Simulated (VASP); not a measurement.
# Mo16P in VASP: a series of runs

Runs on Mo16P. Level: PBE. Tasks: single point.

Program: VASP 6.6.1. These are calculated values, not measurements. Logs are shortened: lines on timing, memory, paths and dates and some standing lists are left out, and cuts for length are marked.

### Step 1. The cell of the first run

The cell holds a slab with vacuum, 17 atoms: a = 6.300 Å, b = 6.300 Å, c = 15.725 Å, α = 90.00°, β = 90.00°, γ = 90.00°.

### Step 2. Single point, PBE

Contents of INCAR:

```
SYSTEM = Mo16P
  ALGO = Normal
  EDIFF = 1E-7
  ENCUT = 520
  GGA = PE
  ISIF = 2
  ISMEAR = 0
  LASPH = .True.
  LCHARG = .False.
  LREAL = Auto
  LWAVE = .False.
  NBANDS = 128
  NELM = 80
  PREC = Accurate
  SIGMA = 0.15
```

Contents of KPOINTS:

```
k-points
0
Gamma
  3 3 1
  0 0 0
```

Contents of POSCAR:

```
Mo16P
1.0
    6.3000000000      0.0000000000      0.0000000000
    0.0000000000      6.3000000000      0.0000000000
    0.0000000000      0.0000000000     15.7250000000
Mo P
16 1
Direct
    0.2500000000      0.2500000000      0.0635930048
    0.7500000000      0.2500000000      0.0635930048
    0.2500000000      0.7500000000      0.0635930048
    0.7500000000      0.7500000000      0.0635930048
    0.0012738095     -0.0011819048      0.1501488712
    0.4986712698     -0.0011617460      0.1501388871
    0.0012017460      0.5013668254      0.1501163116
    0.4987492063      0.5013411111      0.1501072178
    0.2499500000      0.2501984127      0.2589653418
    0.7499625397      0.2501293651      0.2548275994
    0.2499422222      0.7501990476      0.2586597138
    0.7499425397      0.7501682540      0.2589647695
   -0.0011579365      0.0013874603      0.3474171065
    0.5009911111      0.0014087302      0.3474066773
   -0.0012209524      0.4991993651      0.3473834022
    0.5010447619      0.4991871429      0.3473739269
    0.7499030159      1.2503339683      0.4181013672
```

Potentials or basis: VASP PAW PBE potentials, release 64 (Mo_sv, P).

Started as:

```console
$ cat potpaw_PBE.64/Mo_sv/POTCAR potpaw_PBE.64/P/POTCAR > POTCAR
$ mpirun -np 1 vasp_std > vasp.out
```

OUTCAR:

```text
SYSTEM = Mo16P
   EDIFF = 1E-7
   ENCUT = 520
   GGA = PE
   ISIF = 2
   ISMEAR = 0
   LASPH = .True.
   LREAL = Auto
   NELM = 80
   PREC = Accurate

 ion  position               nearest neighbor table
   1  0.250  0.250  0.064-   6 2.61   5 2.61   8 2.61   7 2.61   9 3.07   3 3.15   2 3.15   3 3.15
                             2 3.15
   2  0.750  0.250  0.064-   5 2.62   6 2.62   7 2.62   8 2.62  10 3.01   4 3.15   1 3.15   4 3.15
                             1 3.15
   3  0.250  0.750  0.064-   8 2.60   7 2.60   6 2.60   5 2.60  11 3.07   4 3.15   1 3.15   1 3.15
                             4 3.15
   4  0.750  0.750  0.064-   7 2.61   8 2.61   5 2.61   6 2.61  12 3.07   3 3.15   2 3.15   2 3.15
                             3 3.15
   5  0.001  0.999  0.150-   3 2.60   1 2.61   4 2.61   2 2.62  10 2.78  11 2.80  12 2.81   9 2.81
                            13 3.10   6 3.13   7 3.13   7 3.17   6 3.17
   6  0.499  0.999  0.150-   3 2.60   1 2.61   4 2.61   2 2.62  10 2.78  11 2.80  12 2.81   9 2.81
                            14 3.10   5 3.13   8 3.13   8 3.17   5 3.17
   7  0.001  0.501  0.150-   3 2.60   4 2.61   1 2.61   2 2.62  10 2.78  11 2.80   9 2.81  12 2.81
                            15 3.10   5 3.13   8 3.13   8 3.17   5 3.17
   8  0.499  0.501  0.150-   3 2.60   4 2.61   1 2.61   2 2.62  10 2.78  11 2.80   9 2.81  12 2.81
                            16 3.10   6 3.13   7 3.13   7 3.17   6 3.17
   9  0.250  0.250  0.259-  14 2.63  13 2.63  16 2.63  15 2.63   7 2.81   8 2.81   5 2.81   6 2.81
                             1 3.07  11 3.15  11 3.15  10 3.15  10 3.15
  10  0.750  0.250  0.255-  17 2.57  13 2.65  14 2.65  15 2.65  16 2.65   8 2.78   7 2.78   6 2.78
                             5 2.78   2 3.01  12 3.15   9 3.15   9 3.15  12 3.15
  11  0.250  0.750  0.259-  16 2.64  15 2.64  14 2.64  13 2.64   5 2.80   6 2.80   7 2.80   8 2.80
                             3 3.07   9 3.15  12 3.15  12 3.15   9 3.15
  12  0.750  0.750  0.259-  15 2.63  16 2.63  13 2.63  14 2.63   6 2.81   5 2.81   8 2.81   7 2.81
                             4 3.07  11 3.15  11 3.15  10 3.15  10 3.15
  13  0.999  0.001  0.347-  17 2.48   9 2.63  12 2.63  11 2.64  10 2.65   5 3.10  15 3.14  14 3.14
                            14 3.16  15 3.16
  14  0.501  0.001  0.347-  17 2.48   9 2.63  12 2.63  11 2.64  10 2.65   6 3.10  16 3.14  13 3.14
                            13 3.16  16 3.16
  15  0.999  0.499  0.347-  17 2.48  12 2.63   9 2.63  11 2.64  10 2.65   7 3.10  16 3.14  13 3.14
                            13 3.16  16 3.16
  16  0.501  0.499  0.347-  17 2.48  12 2.63   9 2.63  11 2.64  10 2.65   8 3.10  15 3.14  14 3.14
                            14 3.16  15 3.16
  17  0.750  0.250  0.418-  16 2.48  15 2.48  14 2.48  13 2.48  10 2.57

  LATTYP: Found a simple tetragonal cell.
 ALAT       =     6.3000000000
 C/A-ratio  =     2.4960317460

  Lattice vectors:

 A1 = (   6.3000000000,   0.0000000000,   0.0000000000)
 A2 = (   0.0000000000,   6.3000000000,   0.0000000000)
 A3 = (   0.0000000000,   0.0000000000,  15.7250000000)

Analysis of symmetry for initial positions (statically):
=====================================================================
 Subroutine PRICEL returns:
 Original cell was already a primitive cell.

 Routine SETGRP: Setting up the symmetry group for a
 simple tetragonal supercell.

 Subroutine GETGRP returns: Found  1 space group operations
 (whereof  1 operations were pure point group operations)
 out of a pool of 16 trial point group operations.

The static configuration has the point symmetry C_1 .

Analysis of symmetry for dynamics (positions and initial velocities):
=====================================================================
 Subroutine PRICEL returns:
 Original cell was already a primitive cell.

 Routine SETGRP: Setting up the symmetry group for a
 simple tetragonal supercell.

 Subroutine GETGRP returns: Found  1 space group operations
 (whereof  1 operations were pure point group operations)
 out of a pool of 16 trial point group operations.

The dynamic configuration has the point symmetry C_1 .

 Subroutine INISYM returns: Found  1 space group operations
 (whereof  1 operations are pure point group operations),
 and found     1 'primitive' translations

----------------------------------------------------------------------------------------

                                     Primitive cell

  volume of cell :     624.1252

  direct lattice vectors                    reciprocal lattice vectors
     6.300000000  0.000000000  0.000000000     0.158730159  0.000000000  0.000000000
     0.000000000  6.300000000  0.000000000     0.000000000  0.158730159  0.000000000
     0.000000000  0.000000000 15.725000000     0.000000000  0.000000000  0.063593005

  length of vectors
[... 48 lines left out ...]

 Generating k-lattice:

  Cartesian coordinates                     Fractional coordinates (reciprocal lattice)
     0.052910053  0.000000000  0.000000000     0.333333333  0.000000000  0.000000000
     0.000000000  0.052910053  0.000000000     0.000000000  0.333333333  0.000000000
     0.000000000  0.000000000  0.063593005     0.000000000  0.000000000  1.000000000

  Length of vectors
     0.052910053  0.052910053  0.063593005

  Shift w.r.t. Gamma in fractional coordinates (k-lattice)
     0.000000000  0.000000000  0.000000000

 Subroutine IBZKPT returns following result:
 ===========================================

 Found      5 irreducible k-points:

 Following reciprocal coordinates:
            Coordinates               Weight
  0.000000  0.000000  0.000000      1.000000
  0.333333  0.000000  0.000000      2.000000
  0.000000  0.333333  0.000000      2.000000
  0.333333  0.333333  0.000000      2.000000
 -0.333333  0.333333  0.000000      2.000000
   k-points           NKPTS =      5   k-points in BZ     NKDIM =      5   number of bands    NBANDS=    128
   number of dos      NEDOS =    301   number of ions     NIONS =     17
   total plane-waves  NPLWV = 276480
   dimension x,y,z NGX =    48 NGY =   48 NGZ =  120
   dimension x,y,z NGXF=    96 NGYF=   96 NGZF=  240
   ions per type =              16   1
   NGX,Y,Z   is equivalent  to a cutoff of  12.67, 12.67, 12.69 a.u.
   NGXF,Y,Z  is equivalent  to a cutoff of  25.33, 25.33, 25.37 a.u.
 SYSTEM =  Mo16P
   PREC   = accura    normal or accurate (medium, high low for compatibility)
   ISTART =      0    job   : 0-new  1-cont  2-samecut
   ICHARG =      2    charge: 1-file 2-atom 10-const
   ISPIN  =      1    spin polarized calculation?
   LNONCOLLINEAR =      F non collinear calculations
   LSORBIT =      F    spin-orbit coupling
   LASPH  =      T    aspherical Exc in radial PAW
   ENCUT  =  520.0 eV  38.22 Ry    6.18 a.u.  11.71 11.71 29.24*2*pi/ulx,y,z
   NELM   =     80;   NELMIN=  2; NELMDL= -5     # of ELM steps
   EDIFF  = 0.1E-06   stopping-criterion for ELM
   LREAL  =      T    real-space projection
   EDIFFG = 0.1E-05   stopping-criterion for IOM
   NSW    =      0    number of steps for IOM
   IBRION =     -1    ionic relax: 0-MD 1-quasi-New 2-CG
   NFREE  =      0    steps in history (QN), initial steepest desc. (CG)
   ISIF   =      2    stress and relaxation
   ISYM   =      2    0-nonsym 1-usesym 2-fastsym
   POTIM  = 0.5000    time-step for ionic-motion
   TEBEG  =    0.0;   TEEND  =   0.0 temperature during run
   PSTRESS=    0.0 pullay stress
   NELECT =     229.0000    total number of electrons
   NUPDOWN=      -1.0000    fix difference up-down
   EMIN   =  10.00;   EMAX   =-10.00  energy-range for DOS
   EFERMI =   0.00;   METHOD = LEGACY
   ISMEAR =     0;   SIGMA  =   0.15  broadening in eV -4-tet -1-fermi 0-gaus
   EFERMI_NEDOS =   21; number of points for ismear=-14 and -15
   IALGO  =     38    algorithm
   IMIX   =      4    mixing-type and parameters
     AMIX     =   0.40;   BMIX     =  1.00
     AMIX_MAG =   1.60;   BMIX_MAG =  1.00
  volume/ion in A,a.u.               =      36.71       247.75
  Fermi-wavevector in a.u.,A,eV,Ry     =   1.172005  2.214768 18.688899  1.373595
  Thomas-Fermi vector in A             =   2.308440
   LORBIT       =      0    0 simple, 1 ext, 2 COOP (PROOUT), +10 PAW based schemes
   GGA     = PE    functional components
   LHFCALC =     F    Hartree Fock is set to
   AEXX    =    0.0000 exact exchange contribution
   IVDW    =     0    specifies the selected vdW correction
   LEPSILON=     F    determine dielectric tensor
   LRPA    =     F    only Hartree local field effects (RPA)
 non-spin polarized calculation
 Gauss-broadening in eV      SIGMA  =   0.15
  energy-cutoff  :      520.00
  volume of cell :      624.13
 maximum number of plane-waves:     16863
   NGX = 23   NGY = 23   NGZ = 59

 number of electron     229.0000016 magnetization

 Free energy of the ion-electron system (eV)
  ---------------------------------------------------
  ext. energy  EPLUGINS =         0.00000000
  ---------------------------------------------------
  free energy    TOTEN  =      -168.05257898 eV

  energy without entropy =     -167.90877980  energy(sigma->0) =     -167.98067939

 E-fermi :   2.9170     XC(G=0):  -6.8843

 val. band max:        2.9154084180   @ k =   0.0000   0.0000   0.0000
 cond. band min:       2.9176047355   @ k =   0.0000   0.0000   0.0000
 fundamental gap:      0.0021963176
 Fermi energy:         2.9169671852

 k-point     1 :       0.0000    0.0000    0.0000
  band No.  band energies     occupation
      1     -58.0494      2.00000
      2     -57.9243      2.00000
      3     -57.8775      2.00000
      4     -57.8617      2.00000
      5     -57.8617      2.00000
      6     -57.8510      2.00000
[... 634 lines left out ...]
    125       4.2221      0.00000
    126       4.2628      0.00000
 [bands above 126 left out]

------------------------ aborting loop because EDIFF is reached ----------------------------------------

  FORCE on cell =-STRESS in cart. coord.  units (eV):
  Direction    XX          YY          ZZ          XY          YZ          ZX
  --------------------------------------------------------------------------------------
  -------------------------------------------------------------------------------------
  Total       -6.1494668     -6.1501547      0.5264986      0.0000265     -0.0348609      0.0100464
  in kB      -15.7861523    -15.7879184      1.3515624      0.0000681     -0.0894907      0.0257898
  external PRESSURE =     -10.0741694 kB  Pullay stress =       0.0000000 kB

 VOLUME and BASIS-vectors are now :
 -----------------------------------------------------------------------------
  energy-cutoff  :      520.00
  volume of cell :      624.13
      direct lattice vectors                 reciprocal lattice vectors
     6.300000000  0.000000000  0.000000000     0.158730159  0.000000000  0.000000000
     0.000000000  6.300000000  0.000000000     0.000000000  0.158730159  0.000000000
     0.000000000  0.000000000 15.725000000     0.000000000  0.000000000  0.063593005

 POSITION                                       TOTAL-FORCE (eV/Angst)
 -----------------------------------------------------------------------------------
      1.57500      1.57500      1.00000        -0.000735      0.000238      0.064473
      4.72500      1.57500      1.00000         0.000129     -0.000226     -0.066537
      1.57500      4.72500      1.00000        -0.000815      0.002961     -0.233536
      4.72500      4.72500      1.00000        -0.000001      0.002642      0.064501
      0.00802      6.29255      2.36109        -0.002558      0.000334      0.013421
      3.14163      6.29268      2.36093         0.002693     -0.001475      0.015182
[... 9 lines left out ...]
      3.15658      3.14488      5.46246        -0.004978      0.003073      0.036993
      4.72439      1.57710      6.57464         0.000053     -0.002839      0.010454
 -----------------------------------------------------------------------------------
    total drift:                               -0.001023      0.000825      0.003968

  FREE ENERGIE OF THE ION-ELECTRON SYSTEM (eV)
  ---------------------------------------------------
  free  energy   TOTEN  =      -168.0525789793 eV

  energy  without entropy=     -167.9087798036  energy(sigma->0) =     -167.98067939
```

It took 13 min on 1 thread of Intel Xeon 6975P-C (Granite Rapids), shared host; peak memory 0.7 GiB.

Results:

```yaml
Free_energy: -168.0526 eV
Largest_force: 0.234 eV/Å
Band_gap_on_the_k_mesh: zero (an odd number of electrons rules out a gap without spin polarisation)
```

Forces in eV/Å, atoms in the order of the input:
```
Mo  -0.001  0.000  0.064
Mo   0.000  0.000 -0.067
Mo  -0.001  0.003 -0.234
Mo   0.000  0.003  0.065
Mo  -0.003  0.000  0.013
Mo   0.003 -0.001  0.015
Mo   0.004  0.000  0.019
Mo  -0.004  0.002  0.021
Mo   0.000 -0.001 -0.011
Mo  -0.001  0.003 -0.025
Mo   0.000  0.000 -0.003
Mo   0.000  0.001 -0.011
Mo   0.003 -0.005  0.034
Mo  -0.003 -0.006  0.035
Mo   0.006  0.003  0.036
Mo  -0.005  0.003  0.037
P    0.000 -0.003  0.010
```

Caveat: there is no dipole correction, which matters where the two faces differ.

### Step 3. Single point, PBE

Contents of INCAR:

```
ALGO = Normal ; EDIFF = 1E-6
ENCUT = 520 ; GGA = PE
ISIF = 2 ; ISMEAR = 0
LASPH = True ; LCHARG = False
LREAL = Auto ; LWAVE = False
NBANDS = 128 ; NELM = 80
PREC = Accurate ; SIGMA = 0.15
```

Contents of KPOINTS:

```
k-points
0
Gamma
  3 3 1
```

Contents of POSCAR:

```
Mo16P
1.0
    6.3000000000      0.0000000000      0.0000000000
    0.0000000000      6.3000000000      0.0000000000
    0.0000000000      0.0000000000     15.7250000000
Mo P
16 1
Direct
    0.2500000000      0.2500000000      0.0635930000
    0.7500000000      0.2500000000      0.0635930000
    0.2500000000      0.7500000000      0.0635930000
    0.7500000000      0.7500000000      0.0635930000
    0.0012017737      0.0013668713      0.1501163040
    0.4987491570      0.0013411599      0.1501072161
    0.0012738518      0.4988181689      0.1501488455
    0.4986713404      0.4988382680      0.1501388602
    0.2499422905      0.2501990021      0.2586596955
    0.7499425818      0.2501682655      0.2589647639
    0.2499500141      0.7501984503      0.2589653494
    0.7499625971      0.7501294051      0.2548276325
   -0.0012208960     -0.0008006799      0.3473834157
    0.5010447175     -0.0008127835      0.3473739292
   -0.0011579484      0.5013874686      0.3474171065
    0.5009910754      0.5014086705      0.3474066665
    0.7499030301      0.7503339386      0.4181013814
```

Potentials or basis: VASP PAW PBE potentials, release 64 (Mo_sv, P).

Started as:

```console
$ cat potpaw_PBE.64/Mo_sv/POTCAR potpaw_PBE.64/P/POTCAR > POTCAR
$ mpirun -np 1 vasp_std > vasp.out
```

Wall time 15 min (1 thread of Intel Xeon 6975P-C (Granite Rapids), shared host); peak memory 0.69 GiB.

It converged, with:

```
Free energy            : -168.0526 eV
Largest force          : 0.233 eV/Å
Band gap on the k mesh : zero (an odd number of electrons rules out a gap without spin polarisation)
```

Forces on the atoms (eV/Å):
```
Mo  -0.001  0.003 -0.233
Mo   0.000  0.003  0.065
Mo  -0.001  0.000  0.065
Mo   0.000  0.000 -0.066
Mo   0.004  0.000  0.019
Mo  -0.004  0.002  0.021
Mo  -0.003  0.000  0.013
Mo   0.003 -0.001  0.015
Mo   0.000  0.000 -0.003
Mo   0.000  0.001 -0.011
Mo   0.000 -0.001 -0.011
Mo  -0.001  0.003 -0.025
Mo   0.006  0.003  0.036
Mo  -0.005  0.003  0.037
Mo   0.003 -0.005  0.034
Mo  -0.003 -0.006  0.035
P    0.000 -0.003  0.010
```

Levels at points of the mesh, in eV from the Fermi level:
```
           k point  band 111  band 112  band 113  band 114  band 115  band 116  band 117  band 118
(0.00, 0.00, 0.00)     -0.16     -0.06      0.00      0.00      0.00      0.45      0.90      0.90
```

Caveat: there is no dipole correction, which matters where the two faces differ.

### Step 4. Single point, PBE

Contents of INCAR:

```
SYSTEM = Mo16P
PREC = Accurate
ENCUT = 520
EDIFF = 1E-6
ISMEAR = 0
SIGMA = 0.15
LREAL = Auto
LASPH = .True.
NELM = 60
ALGO = Normal
ISIF = 2
LWAVE = .False.
LCHARG = .True.
GGA = PE
LELF = .True.
LVHAR = .True.
NBANDS = 128
```

Contents of KPOINTS:

```
regular mesh
0
Gamma
  3 3 1
  0 0 0
```

Contents of POSCAR:

```
Mo16P
1.0
    6.3000000000      0.0000000000      0.0000000000
    0.0000000000      6.3000000000      0.0000000000
    0.0000000000      0.0000000000     15.7250000000
Mo P
16 1
Direct
    0.2500000000      0.2500000000      0.0635930048
    0.7500000000      0.2500000000      0.0635930048
    0.2500000000      0.7500000000      0.0635930048
    0.7500000000      0.7500000000      0.0635930048
    0.0012017460      0.0013668254      0.1501163116
    0.4987492063      0.0013411111      0.1501072178
    0.0012738095      0.4988180952      0.1501488712
    0.4986712698      0.4988382540      0.1501388871
    0.2499422222      0.2501990476      0.2586597138
    0.7499425397      0.2501682540      0.2589647695
    0.2499500000      0.7501984127      0.2589653418
    0.7499625397      0.7501293651      0.2548275994
   -0.0012209524     -0.0008006349      0.3473834022
    0.5010447619     -0.0008128571      0.3473739269
   -0.0011579365      0.5013874603      0.3474171065
    0.5009911111      0.5014087302      0.3474066773
    0.7499030159      0.7503339683      0.4181013672
```

Started as:

```console
$ cat potpaw_PBE.64/Mo_sv/POTCAR potpaw_PBE.64/P/POTCAR > POTCAR
$ mpirun -np 1 vasp_std > vasp.out
```

Run time: 11 min. Hardware: 1 thread of Intel Xeon 6975P-C (Granite Rapids), shared host; peak memory 0.69 GiB.

The run converged. Its results:

```
Free energy            : -168.0526 eV
Largest force          : 0.233 eV/Å
Band gap on the k mesh : zero (an odd number of electrons rules out a gap without spin polarisation)
```

Forces in eV/Å, atoms in the order of the input:
```
Mo  -0.001  0.003 -0.233
Mo   0.000  0.003  0.065
Mo  -0.001  0.000  0.065
Mo   0.000  0.000 -0.066
Mo   0.004  0.000  0.019
Mo  -0.004  0.002  0.021
Mo  -0.003  0.000  0.013
Mo   0.003 -0.001  0.015
Mo   0.000  0.000 -0.003
Mo   0.000  0.001 -0.011
Mo   0.000 -0.001 -0.011
Mo  -0.001  0.003 -0.025
Mo   0.006  0.003  0.036
Mo  -0.005  0.003  0.037
Mo   0.003 -0.005  0.034
Mo  -0.003 -0.006  0.035
P    0.000 -0.003  0.010
```

Levels at points of the mesh, in eV from the Fermi level:
| k point | band 110 | band 111 | band 112 | band 113 | band 114 | band 115 | band 116 | band 117 | band 118 | band 119 |
| --- | --- | --- | --- | --- | --- | --- | --- | --- | --- | --- |
| (0.00, 0.00, 0.00) | -0.27 | -0.16 | -0.06 | 0.00 | 0.00 | 0.00 | 0.45 | 0.90 | 0.90 | 1.02 |

Caveat: there is no dipole correction, which matters where the two faces differ.
